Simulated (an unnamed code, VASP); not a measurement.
# TiO: VASP beside the unnamed code

The input INCAR:

```
SYSTEM = TiO
PREC = Accurate
ENCUT = 520
EDIFF = 1E-7
ISMEAR = 0
SIGMA = 0.1
LREAL = .FALSE.
LASPH = .TRUE.
NELM = 80
ALGO = Normal
ISIF = 2
LWAVE = .FALSE.
LCHARG = .FALSE.
GGA = PS
NBANDS = 16
```

File KPOINTS:

```
Automatic mesh
0
G
  1 1 1
  0 0 0
```

The input POSCAR:

```
TiO
1.0
    3.0543329017     -0.0506268666      0.0118645954
   -1.5710106034      2.6498467261     -0.0139353822
    0.0126737107     -0.0098713744      3.2778685779
Ti O
1 1
Direct
    0.6620042567      0.2992635663     -0.0324780062
   -0.0537248611     -0.0316539179      0.4519320131
```

Input for the unnamed code:

```yaml
crystal:
  lattice:
    - [3.0543329017, -0.0506268666, 0.0118645954]
    - [-1.5710106034, 2.6498467261, -0.0139353822]
    - [0.0126737107, -0.0098713744, 3.2778685779]
  atoms:
    - { symbol: Ti, position: [0.6620042567, 0.2992635663, -0.0324780062] }
    - { symbol: O, position: [-0.0537248611, -0.0316539179, 0.4519320131] }
basis:
  ecutwfc: 420
kpoints:
  mp_grid: { grid: [1, 1, 1] }
hamiltonian:
  xc: pbesol
scf:
  occupations: { method: gaussian, width: 0.1 }
output:
  forces: true
  stress: true
  eigenvalues: true
```

Change from the starting cell: kmesh displaced: [1, 1, 1] Gamma-centred.

Alike in both runs: task single point; functional PBEsol; k mesh 1 × 1 × 1; occupations gaussian, width 0.1 eV; no spin polarisation.

```csv
,VASP,unnamed code
version,VASP 6.6.1,unnamed code
potentials or method,"VASP PAW PBE potentials, release 64 (Ti_sv, O), cutoff 520 eV","scalar-relativistic, plane waves, PAW"
valence electrons in the cell,18,18
```

```tsv
	VASP	unnamed code	unnamed code less VASP
gap on the k mesh at the Fermi level (eV)	2.27	2.27	0.000
least direct gap on the mesh (eV)	2.27	2.27	0.000
pressure (GPa)	-11.2	-11.4	-0.15
traceless stress, the component that is largest in VASP (GPa)	14.45	14.59	+0.131
rms of the force components (eV/Å)	0.894	0.894	-0.0001
```

VASP's potentials were made for PBE, not for PBEsol. Atom by atom the forces differ by 0.003 eV/Å (rms over components). With one functional, cell and mesh, what is left measures potentials, basis and numerics.

The k mesh is coarse, so the values compare programs but aren't converged.

Cost of the runs:

|  | VASP | unnamed code |
| --- | --- | --- |
| wall time | not given | 0.86 s |
| run on | 1 core | 1 thread |
| processor | Intel Xeon 6975P-C (Granite Rapids) | Intel Xeon Platinum 8259CL (Skylake/Cascade Lake) |
| launch command | `mpirun -np 1 vasp_gam > vasp.out` | `dft run input.yaml --threads 1 --pin off --max-ram 2560MiB --backend cpu --events-out ev --progress --plain --runs-dir out` |

Each time is that of a single run on a shared host, so it is rough. A time includes anything else that the run computed. The unnamed code was a development build.
